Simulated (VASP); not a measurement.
# Mg7Te (P-6m2) in VASP: notebook, part 2 of 3

VASP 6.6.1.

## Step 3: Single point, PBE

This run uses another cell than the first one, of 23.57 Å³/atom.

File INCAR:

```
SYSTEM = Mg7Te
PREC     = Accurate       ! precision mode
ENCUT    = 600            ! plane-wave cutoff, eV
EDIFF    = 1E-6           ! SCF threshold, eV
ISMEAR   = 0              ! smearing method
SIGMA    = 0.2            ! smearing width, eV
LREAL    = .False.        ! projectors in reciprocal space
LASPH    = .True.         ! aspherical terms in the spheres
NELM     = 120            ! most SCF steps
ALGO     = Normal         ! electronic algorithm
ISIF     = 2              ! what is computed and relaxed
LWAVE    = .False.        ! write WAVECAR
LCHARG   = .False.        ! write CHGCAR
GGA      = PE             ! functional
NBANDS   = 20             ! bands
GGA_COMPAT= .False.
```

File KPOINTS:

```
Automatic mesh
0
Gamma
  4 6 6
  0 0 0
```

File POSCAR:

```
Mg7Te
1.0
    0.0000000000      0.0000000000      5.3814700711
    6.3605818644      0.0000000000      0.0000000000
   -3.1802909322      5.5084254775      0.0000000000
Mg Te
7 1
Direct
    1.0000000000      0.5013922823      0.0027845646
    0.5000000000      0.6596731137      0.8298365569
    0.5000000000      0.6666666667      0.3333333333
    0.0000000000      0.9972154354      0.4986077177
    0.5000000000      0.1701634431      0.8298365569
    0.5000000000      0.1701634431      0.3403268863
    1.0000000000      0.5013922823      0.4986077177
    0.0000000000      0.0000000000      0.0000000000
```

Potentials or basis: VASP PAW PBE potentials, release 64 (Mg, Te).

Started as:

```sh
> cat potpaw_PBE.64/Mg/POTCAR potpaw_PBE.64/Te/POTCAR > POTCAR
> mpirun -np 1 vasp_std > vasp.out
```

OUTCAR:

```text
SYSTEM = Mg7Te
   PREC = Accurate
   ENCUT = 600
   EDIFF = 1E-6
   ISMEAR = 0
   LREAL = .False.
   LASPH = .True.
   NELM = 120
   ISIF = 2
   GGA = PE

 ion  position               nearest neighbor table
   1  0.000  0.501  0.003-   4 3.15   7 3.15   8 3.18   8 3.18   7 3.21   4 3.21   3 3.25   3 3.25
                             2 3.25   2 3.25   5 3.25   5 3.25
   2  0.500  0.660  0.830-   5 3.11   6 3.11   3 3.18   3 3.18   5 3.25   6 3.25   1 3.25   1 3.25
                             7 3.25   7 3.25   8 3.28   8 3.28
   3  0.500  0.667  0.333-   6 3.18   2 3.18   5 3.18   5 3.18   6 3.18   2 3.18   4 3.25   4 3.25
                             1 3.25   1 3.25   7 3.25   7 3.25
   4  0.000  0.997  0.499-   7 3.15   1 3.15   8 3.18   8 3.18   7 3.21   1 3.21   3 3.25   3 3.25
                             6 3.25   6 3.25   5 3.25   5 3.25
   5  0.500  0.170  0.830-   2 3.11   6 3.11   3 3.18   3 3.18   2 3.25   6 3.25   1 3.25   1 3.25
                             4 3.25   4 3.25   8 3.28   8 3.28
   6  0.500  0.170  0.340-   2 3.11   5 3.11   3 3.18   3 3.18   5 3.25   2 3.25   4 3.25   4 3.25
                             7 3.25   7 3.25   8 3.28   8 3.28
   7  0.000  0.501  0.499-   4 3.15   1 3.15   8 3.18   8 3.18   4 3.21   1 3.21   3 3.25   3 3.25
                             6 3.25   6 3.25   2 3.25   2 3.25
   8  0.000  0.000  0.000-   1 3.18   1 3.18   4 3.18   7 3.18   7 3.18   4 3.18   5 3.28   5 3.28
                             2 3.28   2 3.28   6 3.28   6 3.28

  LATTYP: Found a hexagonal cell.
 ALAT       =     6.3605818644
 C/A-ratio  =     0.8460656880

  Lattice vectors:

 A1 = (   6.3605818644,   0.0000000000,   0.0000000000)
 A2 = (  -3.1802909322,   5.5084254775,   0.0000000000)
 A3 = (   0.0000000000,   0.0000000000,   5.3814700711)

Analysis of symmetry for initial positions (statically):
=====================================================================
 Subroutine PRICEL returns:
 Original cell was already a primitive cell.

 Routine SETGRP: Setting up the symmetry group for a
 hexagonal supercell.

 Subroutine GETGRP returns: Found 12 space group operations
 (whereof 12 operations were pure point group operations)
 out of a pool of 24 trial point group operations.

The static configuration has the point symmetry D_3h.

Analysis of symmetry for dynamics (positions and initial velocities):
=====================================================================
 Subroutine PRICEL returns:
 Original cell was already a primitive cell.

 Routine SETGRP: Setting up the symmetry group for a
 hexagonal supercell.

 Subroutine GETGRP returns: Found 12 space group operations
 (whereof 12 operations were pure point group operations)
 out of a pool of 24 trial point group operations.

The dynamic configuration has the point symmetry D_3h.

 Subroutine INISYM returns: Found 12 space group operations
 (whereof 12 operations are pure point group operations),
 and found     1 'primitive' translations

----------------------------------------------------------------------------------------

                                     Primitive cell

  volume of cell :     188.5494

  direct lattice vectors                    reciprocal lattice vectors
     0.000000000  0.000000000  5.381470071     0.000000000  0.000000000  0.185822830
     6.360581864  0.000000000  0.000000000     0.157218321  0.090770040  0.000000000
[... 53 lines left out ...]
            Coordinates               Weight
  0.000000  0.000000  0.000000      1.000000
  0.250000  0.000000  0.000000      2.000000
  0.500000  0.000000  0.000000      1.000000
  0.000000  0.166667  0.000000      6.000000
  0.250000  0.166667  0.000000     12.000000
  0.500000  0.166667  0.000000      6.000000
[... 13 lines left out ...]
  0.250000  0.333333  0.333333      4.000000
  0.500000  0.333333  0.333333      2.000000
   k-points           NKPTS =     21   k-points in BZ     NKDIM =     21   number of bands    NBANDS=     20
   number of dos      NEDOS =    301   number of ions     NIONS =      8
   total plane-waves  NPLWV = 139968
   dimension x,y,z NGX =    48 NGY =   54 NGZ =   54
   dimension x,y,z NGXF=    96 NGYF=  108 NGZF=  108
   ions per type =               7   1
   NGX,Y,Z   is equivalent  to a cutoff of  14.83, 14.11, 14.11 a.u.
   NGXF,Y,Z  is equivalent  to a cutoff of  29.66, 28.23, 28.23 a.u.
 SYSTEM =  Mg7Te
   PREC   = accura    normal or accurate (medium, high low for compatibility)
   ISTART =      0    job   : 0-new  1-cont  2-samecut
   ICHARG =      2    charge: 1-file 2-atom 10-const
   ISPIN  =      1    spin polarized calculation?
   LNONCOLLINEAR =      F non collinear calculations
   LSORBIT =      F    spin-orbit coupling
   LASPH  =      T    aspherical Exc in radial PAW
   ENCUT  =  600.0 eV  44.10 Ry    6.64 a.u.  10.75 12.70 12.70*2*pi/ulx,y,z
   NELM   =    120;   NELMIN=  2; NELMDL= -5     # of ELM steps
   EDIFF  = 0.1E-05   stopping-criterion for ELM
   LREAL  =      F    real-space projection
[... 7 lines left out ...]
   TEBEG  =    0.0;   TEEND  =   0.0 temperature during run
   PSTRESS=    0.0 pullay stress
   NELECT =      20.0000    total number of electrons
   NUPDOWN=      -1.0000    fix difference up-down
   EMIN   =  10.00;   EMAX   =-10.00  energy-range for DOS
   EFERMI =   0.00;   METHOD = LEGACY
   ISMEAR =     0;   SIGMA  =   0.20  broadening in eV -4-tet -1-fermi 0-gaus
   EFERMI_NEDOS =   21; number of points for ismear=-14 and -15
   IALGO  =     38    algorithm
   IMIX   =      4    mixing-type and parameters
     AMIX     =   0.40;   BMIX     =  1.00
     AMIX_MAG =   1.60;   BMIX_MAG =  1.00
  volume/ion in A,a.u.               =      23.57       159.05
  Fermi-wavevector in a.u.,A,eV,Ry     =   0.774955  1.464452  8.171048  0.600555
  Thomas-Fermi vector in A             =   1.877120
   LORBIT       =      0    0 simple, 1 ext, 2 COOP (PROOUT), +10 PAW based schemes
   GGA     = PE    functional components
   LHFCALC =     F    Hartree Fock is set to
   AEXX    =    0.0000 exact exchange contribution
   IVDW    =     0    specifies the selected vdW correction
   LEPSILON=     F    determine dielectric tensor
   LRPA    =     F    only Hartree local field effects (RPA)
 non-spin polarized calculation
 Gauss-broadening in eV      SIGMA  =   0.20
  energy-cutoff  :      600.00
  volume of cell :      188.55
 maximum number of plane-waves:      6321
 NGX is ok and might be reduce to    48

 number of electron      19.9999999 magnetization

 Free energy of the ion-electron system (eV)
  ---------------------------------------------------
  ext. energy  EPLUGINS =         0.00000000
  ---------------------------------------------------
  free energy    TOTEN  =       -14.28826288 eV

  energy without entropy =      -14.20638659  energy(sigma->0) =      -14.24732474

 E-fermi :   3.6492     XC(G=0):  -8.7210

 val. band max:        3.6472610368   @ k =   0.2500   0.1667   0.0000
 cond. band min:       3.6674591567   @ k =   0.2500   0.0000   0.0000
 fundamental gap:      0.0201981198
 Fermi energy:         3.6491532166

 k-point     1 :       0.0000    0.0000    0.0000
  band No.  band energies     occupation
      1      -8.2605      2.00000
      2      -2.0888      2.00000
      3      -0.7238      2.00000
      4      -0.7238      2.00000
      5      -0.1950      2.00000
      6       1.4704      2.00000
[... 472 lines left out ...]
     19       8.3992      0.00000
     20       8.4318      0.00000

------------------------ aborting loop because EDIFF is reached ----------------------------------------

  FORCE on cell =-STRESS in cart. coord.  units (eV):
  Direction    XX          YY          ZZ          XY          YZ          ZX
  --------------------------------------------------------------------------------------
  -------------------------------------------------------------------------------------
  Total       -0.5222604     -0.5222604      1.1010349      0.0000000      0.0000000      0.0000000
  in kB       -4.4378479     -4.4378479      9.3559186      0.0000000      0.0000000      0.0000000
  external PRESSURE =       0.1600742 kB  Pullay stress =       0.0000000 kB

 VOLUME and BASIS-vectors are now :
 -----------------------------------------------------------------------------
  energy-cutoff  :      600.00
  volume of cell :      188.55
      direct lattice vectors                 reciprocal lattice vectors
     0.000000000  0.000000000  5.381470071     0.000000000  0.000000000  0.185822830
     6.360581864  0.000000000  0.000000000     0.157218321  0.090770040  0.000000000
    -3.180290932  5.508425478  0.000000000     0.000000000  0.181540080  0.000000000

 POSITION                                       TOTAL-FORCE (eV/Angst)
 -----------------------------------------------------------------------------------
      3.18029      0.01534      0.00000         0.000000      0.013244     -0.000000
      1.55678      4.57109      2.69074         0.023045      0.013305      0.000000
      3.18029      1.83614      2.69074         0.000000     -0.000000      0.000000
      4.75715      2.74654      0.00000        -0.011470     -0.006622      0.000000
     -1.55678      4.57109      2.69074        -0.023045      0.013305      0.000000
     -0.00000      1.87467      2.69074        -0.000000     -0.026610      0.000000
      1.60343      2.74654      0.00000         0.011470     -0.006622      0.000000
      0.00000      0.00000      0.00000        -0.000000     -0.000000      0.000000
 -----------------------------------------------------------------------------------
    total drift:                               -0.000000      0.000000      0.000000

  FREE ENERGIE OF THE ION-ELECTRON SYSTEM (eV)
  ---------------------------------------------------
  free  energy   TOTEN  =       -14.2882628793 eV

  energy  without entropy=      -14.2063865923  energy(sigma->0) =      -14.24732474
```

Run time: 2.7 min. Hardware: 1 thread of Intel Xeon (Emerald Rapids), shared host; peak memory 0.4 GiB.

What came out:

- Free energy: -14.2883 eV
- Pressure: 0.0 GPa
- Largest force: 0.027 eV/Å
- Band gap on the k mesh: zero (bands 10 and 11 overlap by 1.50 eV)

Forces in eV/Å, atoms in the order of the input:
```
Mg   0.000  0.013  0.000
Mg   0.023  0.013  0.000
Mg   0.000  0.000  0.000
Mg  -0.011 -0.007  0.000
Mg  -0.023  0.013  0.000
Mg   0.000 -0.027  0.000
Mg   0.011 -0.007  0.000
Te   0.000  0.000  0.000
```

Caveat: spin-orbit coupling is left out, which moves the levels of the heavy elements.

## Step 4: Relaxation of cell and atoms, PBE

This run uses another cell than the first one, of 24.19 Å³/atom.

File INCAR:

```
SYSTEM = Mg7Te
ALGO     = Normal         ! electronic algorithm
EDIFF    = 1E-7           ! SCF threshold, eV
EDIFFG   = -0.08          ! ionic threshold
ENCUT    = 600            ! plane-wave cutoff, eV
GGA      = PE             ! functional
GGA_COMPAT= .FALSE.      
IBRION   = 2              ! ionic algorithm
ISIF     = 3              ! what is computed and relaxed
ISMEAR   = 0              ! smearing method
LASPH    = .TRUE.         ! aspherical terms in the spheres
LCHARG   = .FALSE.        ! write CHGCAR
LREAL    = .FALSE.        ! projectors in reciprocal space
LWAVE    = .FALSE.        ! write WAVECAR
NELM     = 120            ! most SCF steps
NELMIN   = 4            
NSW      = 36             ! ionic steps
PREC     = Accurate       ! precision mode
SIGMA    = 0.2            ! smearing width, eV
```

File KPOINTS:

```
k-points
0
G
  3 3 3
  0 0 0
```

File POSCAR:

```
Mg7Te
1.0
    6.5775610900      0.0000000000      0.0000000000
   -3.2887805400      5.6963350000      0.0000000000
    0.0000000000      0.0000000000      5.1652309600
Mg Te
7 1
Direct
    0.9995104700      0.4997552300      0.5000000000
    0.5002447700      0.4997552300      0.5000000000
    0.5002447700      0.0004895300      0.5000000000
    0.1621232000      0.3242464100      0.0000000000
    0.1621232000      0.8378768000      0.0000000000
    0.6757535900      0.8378768000      0.0000000000
    0.6666666700      0.3333333300      0.0000000000
    0.0000000000      0.0000000000      0.5000000000
```

Started as:

```sh
> cat potpaw_PBE.64/Mg/POTCAR potpaw_PBE.64/Te/POTCAR > POTCAR
> mpirun -np 1 vasp_std > vasp.out
```

It used 180 s of CPU time on 1 thread of Intel Xeon 8481C, with other jobs on the host.

Results (log left out):

| Item | Value |
| --- | --- |
| Free energy | -14.3958 eV |
| Relaxed volume | 23.40 Å³/atom |
| Relaxed cell | a = 6.355 Å, b = 6.355 Å, c = 5.353 Å, α = 90.00°, β = 90.00°, γ = 120.00° |
| Space group after relaxing (to 0.1 Å) | P-6m2 (No. 187) |
| Energy gained by relaxing | 23.5 meV/atom |
| Ionic steps | 5 |
| Pressure after relaxing | 0.0 GPa |
| Largest force after relaxing | 0.045 eV/Å |
| Band gap on the k mesh | zero (bands 10 and 11 overlap by 0.72 eV) |

Forces in eV/Å, atoms in the order of the input:
```
Mg  -0.011 -0.007  0.000
Mg   0.011 -0.007  0.000
Mg   0.000  0.013  0.000
Mg   0.000  0.045  0.000
Mg   0.039 -0.023  0.000
Mg  -0.039 -0.023  0.000
Mg   0.000  0.000  0.000
Te   0.000  0.000  0.000
```

Stress tensor (GPa, compression positive):
```
 0.15  0.00  0.00
 0.00  0.15  0.00
 0.00  0.00 -0.35
```

Step by step:
```
step  energy change (eV)  largest force (eV/Å)  pressure (GPa)  volume (Å³)
   1              0.0000                0.4394           -1.16       193.53
   2             -0.0916                0.4131           -0.37       188.62
   3             -0.1417                0.3459            0.89       182.49
   4             -0.1781                0.1897            0.38       184.96
   5             -0.1879                0.0455           -0.02       187.22
```

Final structure:
```
Mg Te
1.0
     6.35490    0.00000    0.00000
    -3.17745    5.50350    0.00000
     0.00000    0.00000    5.35298
Mg Te
7 1
Direct
  0.99687 0.49844 0.50000
  0.50156 0.49844 0.50000
  0.50156 0.00313 0.50000
  0.17136 0.34273 0.00000
  0.17136 0.82864 0.00000
  0.65727 0.82864 0.00000
  0.66667 0.33333 0.00000
  0.00000 0.00000 0.50000
```

Levels at points of the mesh, in eV from the Fermi level:
| k point | band 8 | band 9 | band 10 | band 11 | band 12 | band 13 |
| --- | --- | --- | --- | --- | --- | --- |
| (0.00, 0.00, 0.00) | -2.28 | -2.09 | -0.25 | 0.85 | 1.16 | 1.16 |

Caveat: the k points lie up to 0.39 Å⁻¹ apart in the final cell, too coarse for converged energies and pressures of a metal; semilocal functionals underestimate gaps, and a narrow one can read as zero; spin-orbit coupling is left out, which moves the levels of the heavy elements; the relaxation stopped at a loose force limit of 0.08 eV/Å, so its end isn't a converged minimum.

(Continued in part 3 of 3.)

The gap in the log of VASP goes by the Fermi energy; the results here count the filled bands.